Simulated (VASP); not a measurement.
A run of VASP 6.6.1 is set up as follows.

POSCAR

```
CdF2
1.0
    3.5525346341      0.0000000000      0.0000000000
   -1.7762673170      3.0765852409      0.0000000000
    0.0000000000      0.0000000000     28.2548392816
Cd F
1 2
Direct
    0.0000000000      0.0000000000      0.3185295061
    0.3333333333      0.6666666667      0.3537353784
    0.6666666667      0.3333333333      0.2833236337
```

Contents of INCAR.step1:

```
SYSTEM = CdF2
  ALGO = Normal
  DIPOL = 0.5 0.5 0.319
  EDIFF = 1E-5
  EDIFFG = -0.005
  ENCUT = 770
  GGA = PE
  GGA_COMPAT = .False.
  IBRION = 2
  IDIPOL = 3
  ISIF = 3
  ISMEAR = -1
  LASPH = .True.
  LATTICE_CONSTRAINTS = .TRUE. .TRUE. .FALSE.
  LCHARG = .False.
  LDIPOL = .True.
  LREAL = .False.
  LWAVE = .True.
  NELM = 120
  NELMDL = -8
  NELMIN = 4
  NSW = 100
  PREC = Accurate
  SIGMA = 0.02
```

Contents of INCAR.step2:

```
SYSTEM = CdF2
  ALGO = Normal
  DIPOL = 0.5 0.5 0.319
  EDIFF = 1E-7
  EDIFFG = -0.005
  ENCUT = 770
  GGA_COMPAT = .False.
  IBRION = 2
  IDIPOL = 3
  ISIF = 3
  ISMEAR = -1
  ISTART = 1
  LASPH = .True.
  LATTICE_CONSTRAINTS = .TRUE. .TRUE. .FALSE.
  LCHARG = .False.
  LDIPOL = .True.
  LMIXTAU = .True.
  LREAL = .False.
  LWAVE = .False.
  METAGGA = R2SCAN
  NELM = 120
  NELMIN = 4
  NSW = 80
  PREC = Accurate
  SIGMA = 0.02
```

Contents of KPOINTS:

```
k-points
0
Gamma
  12 12 1
  0 0 0
```

Potentials or basis: VASP PAW PBE potentials, release 64 (Cd, F).

Launch:

```bash
$ cat potpaw_PBE.64/Cd/POTCAR potpaw_PBE.64/F/POTCAR > POTCAR
$ cp INCAR.step1 INCAR
$ mpirun -np 1 vasp_std > vasp.out
$ cp INCAR.step2 INCAR
$ mpirun -np 1 vasp_std > vasp.out
```

Q: Estimate the space group after relaxing (to 0.1 Å).

A: P-3m1 (No. 164).

Q: What does it give for the band gap on the k mesh?

A: 4.58 eV.

Final structure:
```
Cd F
1.0
     3.51820    0.00000    0.00000
    -1.75910    3.04685    0.00000
     0.00000    0.00000   28.25484
Cd F
1 2
Direct
  0.00000 0.00000 0.31853
  0.33333 0.66667 0.35332
  0.66667 0.33333 0.28374
```

Caveat: the relaxation moved the vacuum too, so the length across it says nothing of the material.

Time and hardware: the r2SCAN cell relaxation behind this (3 atoms in its input) took 84 min on one MPI rank of Intel Xeon 6975P-C (Granite Rapids). The host was shared with other jobs, which can slow a run.
